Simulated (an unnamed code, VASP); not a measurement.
B: VASP beside the unnamed code

The input INCAR:

```
PREC = Accurate
ENCUT = 600
EDIFF = 1E-6
ISMEAR = -1
SIGMA = 0.1
LREAL = F
LASPH = T
NELM = 60
ALGO = Normal
ISIF = 3
LWAVE = F
LCHARG = F
IBRION = 2
NSW = 80
EDIFFG = -0.01
```

The input KPOINTS:

```
regular mesh
0
Gamma
  11 11 15
```

POSCAR

```
B
1.0
    3.3333482670      0.0000000000      0.0000000000
   -1.6666741335      2.8867642789      0.0000000000
    0.0000000000      0.0000000000      2.0433424877
B
3
Direct
    0.0000000000      0.0000000000      0.0000000000
    0.3333333333      0.6666666667      0.5000000000
    0.6666666667      0.3333333333      0.5000000000
```

Input for the unnamed code:

```yaml
crystal:
  lattice:
    - [3.333348267, 0.0, 0.0]
    - [-1.6666741335, 2.8867642789, 0.0]
    - [0.0, 0.0, 2.0433424877]
  atoms:
    - { symbol: B, position: [0.0, 0.0, 0.0] }
    - { symbol: B, position: [0.3333333333, 0.6666666667, 0.5] }
    - { symbol: B, position: [0.6666666667, 0.3333333333, 0.5] }
hamiltonian:
  xc: lda
  pseudopotentials:
    kind: paw
    paw:
      B: "pseudopotentials/B.paw"
basis:
  ecutwfc: 420
  fft_grid_basis: typed
kpoints:
  mp_grid: { grid: [11, 11, 15], shift: [0, 0, 0] }
magnetization:
  spin_polarized: false
scf:
  occupations: { method: fermi_dirac, width: 0.1 }
relax:
  max_steps: 60
  f_tol: 0.01
  cell: {}
```

Alike in both runs: task relaxation of cell and atoms; functional LDA; k mesh 11 × 11 × 15; occupations fermi-dirac, width 0.1 eV; no spin polarisation.

|  | VASP | unnamed code |
| --- | --- | --- |
| version | VASP 6.6.1 | unnamed code |
| potentials or method | VASP PAW LDA potentials, release 64 (B), cutoff 600 eV | plane waves (420 eV) with PAW, scalar-relativistic |
| valence electrons in the cell | 9 | 9 |

|  | VASP | unnamed code | unnamed code less VASP |
| --- | --- | --- | --- |
| relaxed volume (Å³/atom) | 5.96 | 6.45 | +0.492 |
| relaxed cell length with the largest relative difference (Å) | 2.015 | 2.788 | +0.7729 |

LDA's correlation is that of Perdew and Zunger in VASP and of Perdew and Wang (1992) in the unnamed code.
